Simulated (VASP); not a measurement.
Runs of VASP 6.6.1 on Be. The structure is that of space group P4_2/mnm (No. 136), or close to it. The cells are those of the table. 

| task | cell | cutoff (eV) | gap on the mesh (eV) | pressure (GPa) | largest force (eV/Å) |
| --- | --- | --- | --- | --- | --- |
| electric field gradients | a = 3.747, b = 3.747, c = 2.304 Å, 4 atoms | 520 | none | -2.0 | 0.04 |
| electric field gradients | a = 3.784, b = 3.784, c = 2.281 Å, 4 atoms | 520 | none | (a) | 0.05 |
| single point | a = 3.747, b = 3.747, c = 2.304 Å, 4 atoms | 600 | none | -2.0 | 0.04 |
| single point | a = 3.747, b = 3.747, c = 2.350 Å, 4 atoms | 600 | none | -4.2 | 0.10 |
| single point | a = 3.747, b = 3.747, c = 2.236 Å, 4 atoms | 600 | none | 1.9 | 0.07 |
| electric field gradients | a = 3.748, b = 3.748, c = 2.282 Å, angles 91.7°, 4 atoms | 520 | none | -0.5 | 0.13 |

Alike in all rows: level PBEsol; potentials or basis VASP PAW PBE potentials, release 64 (Be); no spin polarisation; k mesh 9 × 9 × 14; smearing fermi-dirac 0.05 eV.

Question: Estimate the missing entries.

Answer: (a) -2.9.

Caveats: the PAW data sets were made with another functional, which shifts forces and pressure a little; the stress differs along the axes, from -8 to -2 GPa (at least some runs).

A gap of «none» marks levels without a gap at the run's occupations.

Cost: 6 timed runs behind this (inputs of 4 atoms) took 12 to 56 s of wall time each (median 17 s), on one MPI rank of Intel Xeon 8481C. Launch command: `mpirun -np 1 vasp_std > vasp.out`. The hosts were shared with other jobs.
